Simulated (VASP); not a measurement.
Set up this calculation in VASP 6.6.1, as the native input.

| Quantity | Value |
| --- | --- |
| Task | single point |
| Functional | PBEsol |
| Potentials or basis | VASP PAW PBE potentials, release 64 (Ba_sv, Te) |
| Cutoff | 520 eV |
| k mesh | 6 × 6 × 6 |
| Occupations | gaussian, width 0.05 eV |
| Spin | no spin polarisation |
| Dipole correction | no |
| Further INCAR settings | ALGO = Normal; EDIFF = 1e-07; NBANDS = 15 |

The structure of BaTe lies in POSCAR:

```
BaTe
1.0
    4.2624660000      0.0000000000      0.0000000000
    0.0000000000      4.2624660000      0.0000000000
    0.0000000000      0.0000000000      4.0919673600
Ba Te
1 1
Direct
    0.0000000000      0.0000000000      0.0000000000
    0.5000000000      0.5000000000      0.5000000000
```

This cell differs from its parent crystal: strain +0.000 along x and y, -0.040 along z.

The input as run:

INCAR

```
PREC = Accurate
ENCUT = 520
EDIFF = 1E-7
ISMEAR = 0
SIGMA = 0.05
LREAL = F
LASPH = T
NELM = 80
ALGO = Normal
ISIF = 2
LWAVE = F
LCHARG = T
GGA = PS
LELF = T
LVHAR = T
NBANDS = 15
```

KPOINTS

```
regular mesh
0
Gamma
  6 6 6
```

Potentials or basis: VASP PAW PBE potentials, release 64 (Ba_sv, Te).

The run is started by

```bash
$ cat potpaw_PBE.64/Ba_sv/POTCAR potpaw_PBE.64/Te/POTCAR > POTCAR
$ mpirun -np 1 vasp_std > vasp.out
```

It gave:

```
Pressure               : -0.5 GPa
Band gap on the k mesh : 0.35 eV (least direct gap 0.51 eV)
```

Caveat: the cell differs from its parent crystal (strain +0.000 along x and y, -0.040 along z); semilocal functionals underestimate gaps, and a narrow one can read as zero; the PAW data sets were made with another functional, which shifts forces and pressure a little; spin-orbit coupling is left out, which moves the levels of the heavy elements.

It took 26 s on 1 thread of Intel(R) Xeon(R) Platinum 8488C (Sapphire Rapids), with other jobs on the host, peak memory 0.2 GiB.
